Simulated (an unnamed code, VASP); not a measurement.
One calculation of MgSe, two programs

INCAR

```
ALGO     = Normal         # electronic algorithm
EDIFF    = 1E-6           # SCF threshold, eV
ENCUT    = 600            # plane-wave cutoff, eV
GGA      = PS             # functional
GGA_COMPAT= F            
ISIF     = 2              # what is computed and relaxed
ISMEAR   = 0              # smearing method
LASPH    = T              # aspherical terms in the spheres
LCHARG   = F              # write CHGCAR
LREAL    = F              # projectors in reciprocal space
LWAVE    = F              # write WAVECAR
NBANDS   = 16             # bands
NELM     = 120            # most SCF steps
PREC     = Accurate       # precision mode
SIGMA    = 0.01           # smearing width, eV
```

The input KPOINTS:

```
k-points
0
Gamma
  6 6 4
```

Contents of POSCAR:

```
MgSe
1.0
    4.2194985560      0.0000000000      0.0000000000
   -2.1097492780      3.6541929407      0.0000000000
    0.0000000000      0.0000000000      6.7847027756
Mg Se
2 2
Direct
    0.6666666667      0.3333333333      0.4976557326
    0.3333333333      0.6666666667      0.9976557326
    0.6666666667      0.3333333333      0.8773442674
    0.3333333333      0.6666666667      0.3773442674
```

Input for the unnamed code:

```yaml
crystal:
  lattice:
    - [4.21949855598, 0.0, 0.0]
    - [-2.10974927799, 3.65419294071, 0.0]
    - [0.0, 0.0, 6.78470277559]
  atoms:
    - { symbol: Mg, position: [0.666666666667, 0.333333333333, 0.497655732632] }
    - { symbol: Mg, position: [0.333333333333, 0.666666666667, 0.997655732632] }
    - { symbol: Se, position: [0.666666666667, 0.333333333333, 0.877344267368] }
    - { symbol: Se, position: [0.333333333333, 0.666666666667, 0.377344267368] }
kpoints:
  mp_grid: { grid: [6, 6, 4] }
scf:
  occupations: { method: fixed }
hamiltonian:
  xc: pbesol
  pseudopotentials: { kind: paw }
output:
  forces: true
  stress: true
  eigenvalues: true
  eigenstates:
    nscf_kmesh: { grid: [10, 10, 6] }
    de_dk: true
    e_range: [-9, 12.52078631205]
  optics:
    e_range: [0, 25]
    de: 0.2
    sigma: 0.2
    bands: { spectra_wanted_up_to: 25 }
    nscf_kmesh: { grid: [10, 10, 6] }
checkpoint:
  write: ck
  write_wavefunctions: false
```

Alike in both runs: task single point; functional PBEsol; k mesh 6 × 6 × 4; no spin polarisation.

|  | VASP | unnamed code |
| --- | --- | --- |
| version | VASP 6.6.1 | unnamed code |
| potentials or method | VASP PAW PBE potentials, release 64 (Mg, Se) | PAW with the unnamed code's default frozen-core files, scalar-relativistic |
| plane-wave cutoff (eV) | 600 | 420 |
| occupations | gaussian, width 0.01 eV | fixed |
| valence electrons in the cell | 16 | 52 |

|  | VASP | unnamed code | unnamed code less VASP |
| --- | --- | --- | --- |
| gap on the k mesh at the Fermi level (eV) | 2.52 | 2.52 | -0.003 |
| pressure (GPa) | 0.0 | 0.0 | 0.00 |

VASP's potentials were made for PBE, not for PBEsol. VASP's potentials hold 16 valence electrons a cell and the unnamed code's 52, so a difference there can come from the potentials and not from the codes.

Cost of the runs:

|  | unnamed code | VASP |
| --- | --- | --- |
| wall time | 127 s | not given |
| run on | 2 threads | 1 core |
| processor | Intel Xeon Platinum 8488C (Sapphire Rapids) | Intel Xeon 6975P-C (Granite Rapids) |
| launch command | `dft run input.yaml --threads 2 --pin off --max-ram 6144MiB --backend cpu --events-out ev --progress --plain --runs-dir out` | `mpirun -np 1 vasp_std > vasp.out` |

Each run was timed once on a shared host, so it is rough. A run may also have computed things that aren't shown. The unnamed code was a development build. These times show the scale of the cost.
